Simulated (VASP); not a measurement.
Write the native input for VASP 6.6.1 that does the following.

- Task: single point
- Functional: PBEsol
- Potentials or basis: VASP PAW PBE potentials, release 64 (Ge_d)
- Cutoff: 520 eV
- k mesh: 12 × 12 × 1
- Occupations: gaussian, width 0.1 eV
- Spin: no spin polarisation
- Dipole correction: yes
- Further INCAR settings: ALGO = Normal; EDIFF = 1e-07; NBANDS = 21

The structure of Ge lies in POSCAR:

```
Ge
1.0
    3.9875469616      0.0000000000      0.0000000000
   -1.9937734808      3.4533169676      0.0000000000
    0.0000000000      0.0000000000     24.7926398800
Ge
2
Direct
    0.3333333333      0.6666666667      0.3597111774
    0.6666666667      0.3333333333      0.3863295842
```

These files were run (other wordings do the same):

INCAR

```
  PREC = Accurate
  ENCUT = 520
  EDIFF = 1E-7
  ISMEAR = 0
  SIGMA = 0.1
  LREAL = False
  LASPH = True
  NELM = 100
  ALGO = Normal
  ISIF = 2
  LWAVE = False
  LCHARG = False
  LDIPOL = True
  IDIPOL = 3
  DIPOL = 0.5 0.5 0.373
  GGA = PS
  NBANDS = 21
```

KPOINTS

```
Automatic mesh
0
Gamma
  12 12 1
```

Potentials or basis: VASP PAW PBE potentials, release 64 (Ge_d).

Run with:

```console
$ cat potpaw_PBE.64/Ge_d/POTCAR > POTCAR
$ mpirun -np 1 vasp_std > vasp.out
```

It gave:

```yaml
Largest_force: 0.014 eV/Å
Band_gap_on_the_k_mesh: zero (filled and empty bands touch)
```

Caveat: the PAW data sets were made with another functional, which shifts forces and pressure a little.

It took 3.8 min on 1 thread of Intel Xeon 6975P-C, on a shared host, peak memory 0.46 GiB.
